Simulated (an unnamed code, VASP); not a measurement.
**GaAs: VASP beside the unnamed code**

```
Ga As
1.0
     0.00000    2.90504    2.83308
     2.90504    0.00000    2.83308
     2.90504    2.90504    0.00000
Ga As
1 1
Direct
  0.00000 0.00000 0.00000
  0.25000 0.25000 0.25000
```

Change from the starting cell: biaxial_xy strain +2.5%.

Alike in both runs: task single point; functional HSE06; k mesh 6 × 6 × 6; occupations fermi-dirac, width 0.02 eV; no spin polarisation.

```csv
,VASP,unnamed code
version,VASP 6.6.1,unnamed code
potentials or method,"VASP PAW PBE potentials, release 64 (Ga_d, As)","plane waves, PAW"
plane-wave cutoff (eV),520,420
valence electrons in the cell,18,28
```

|  | VASP | unnamed code | unnamed code less VASP |
| --- | --- | --- | --- |
| gap on the k mesh at the Fermi level (eV) | 0.84 | 0.84 | +0.007 |
| pressure (GPa) | -2.9 | -2.8 | +0.13 |
| traceless stress, the component that is largest in VASP (GPa) | 1.08 | 1.07 | -0.005 |

VASP's potentials hold 18 valence electrons a cell and the unnamed code's 28, so a difference there can come from the potentials and not from the codes. The unnamed code's warnings: stress exchange threshold loose, stress scf threshold loose.

Cost of the runs:

|  | VASP | unnamed code |
| --- | --- | --- |
| wall time | not given | 239 s |
| run on | 4 cores (one MPI rank each) | 4 threads |
| processor | Intel Xeon Platinum 8259CL (Skylake/Cascade Lake) | Intel Xeon at 2.5 GHz (Skylake/Cascade Lake) |
| launch command | `mpirun -np 4 vasp_std > vasp.out` | `dft run input.yaml --threads 4 --pin off --max-ram 5529MiB --backend cpu --events-out ev --progress --plain --runs-dir out` |

Each run was timed once on a shared host, so it is rough. A time includes anything else that the run computed. The unnamed code was a development build.
